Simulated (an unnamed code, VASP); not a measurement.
## B3C2Br in VASP and in the unnamed code

INCAR

```
PREC = Accurate
ENCUT = 600
EDIFF = 1E-7
ISMEAR = 0
SIGMA = 0.1
LREAL = F
LASPH = T
NELM = 150
ALGO = Normal
ISIF = 3
LWAVE = F
LCHARG = F
ISPIN = 2
MAGMOM = 0 0 0 1 1 0
LORBIT = 11
GGA = PE
IBRION = 2
NSW = 90
EDIFFG = -0.04
```

KPOINTS

```
regular mesh
0
Gamma
  4 4 4
```

File POSCAR:

```
B3C2Br
1.0
    4.4407195300      0.0000000000      0.0000000000
    0.0000000000      4.4407195300      0.0000000000
    0.0000000000      0.0000000000      4.8711756700
B C Br
3 2 1
Direct
    0.0000000000      0.0000000000      0.4867503800
    0.5000000000      0.5000000000      0.9798233800
    0.0000000000      0.0000000000      0.7510505800
    0.5000000000      0.0000000000      0.6874388700
    0.0000000000      0.5000000000      0.6874388700
    0.0000000000      0.0000000000      0.1773562600
```

Input for the unnamed code:

```yaml
crystal:
  lattice:
    - [4.44071953, 0.0, 0.0]
    - [0.0, 4.44071953, 0.0]
    - [0.0, 0.0, 4.87117567]
  atoms:
    - { symbol: B, position: [0.0, 0.0, 0.48675038] }
    - { symbol: B, position: [0.5, 0.5, 0.97982338] }
    - { symbol: B, position: [0.0, 0.0, 0.75105058] }
    - { symbol: C, position: [0.5, 0.0, 0.68743887], spin: 1.0 }
    - { symbol: C, position: [0.0, 0.5, 0.68743887], spin: 1.0 }
    - { symbol: Br, position: [0.0, 0.0, 0.17735626] }
basis:
  ecutwfc: 420
kpoints:
  mp_grid: { grid: [4, 4, 4] }
hamiltonian:
  xc: pbe
scf:
  occupations: { method: gaussian, width: 0.1 }
  lower_state_search: "off"
output:
  forces: true
  stress: true
  eigenvalues: true
  populations: true
magnetization:
  spin_polarized: true
relax:
  adjacent_minimum: "off"
  f_tol: 0.04
  max_steps: 70
  cell: { stress_tol: 0.4 }
```

Alike in both runs: task relaxation of cell and atoms; functional PBE; k mesh 4 × 4 × 4; occupations gaussian, width 0.1 eV; collinear spin.

```csv
,VASP,unnamed code
version,VASP 6.6.1,unnamed code
potentials or method,"VASP PAW PBE potentials, release 64 (B, C, Br), cutoff 600 eV","scalar-relativistic, plane waves, PAW"
valence electrons in the cell,24,24
```

|  | VASP | unnamed code | unnamed code less VASP |
| --- | --- | --- | --- |
| gap on the k mesh at the Fermi level, each at its own relaxed structure (eV) | none | none | - |
| net moment per atom (μB) | 0.00 | 0.00 | 0.000 |
| relaxed volume (Å³/atom) | 13.06 | 14.23 | +1.172 |
| relaxed length of the cell vector where the two differ most in proportion (Å) | 3.264 | 3.466 | +0.2021 |

A gap of «none» marks a metal or a gap that the smearing closes. One of these differences is far larger than is usual between the two programs; its cause wasn't traced. The unnamed code's warnings: seeded moment not kept.

Noted on VASP's run: the volume moved by over 15 %.

Cost of the runs:

- unnamed code: 194 s of wall time on 1 thread of an Arm Neoverse V2, started by `dft run input.yaml --threads 1 --pin off --max-ram 2560MiB --backend cpu --events-out ev --progress --plain --runs-dir out`.

Each run was timed once on a shared host, so it is rough. The unnamed code's time covers its whole relaxation, of 21 steps. The unnamed code was a development build. These times show the scale of the cost.
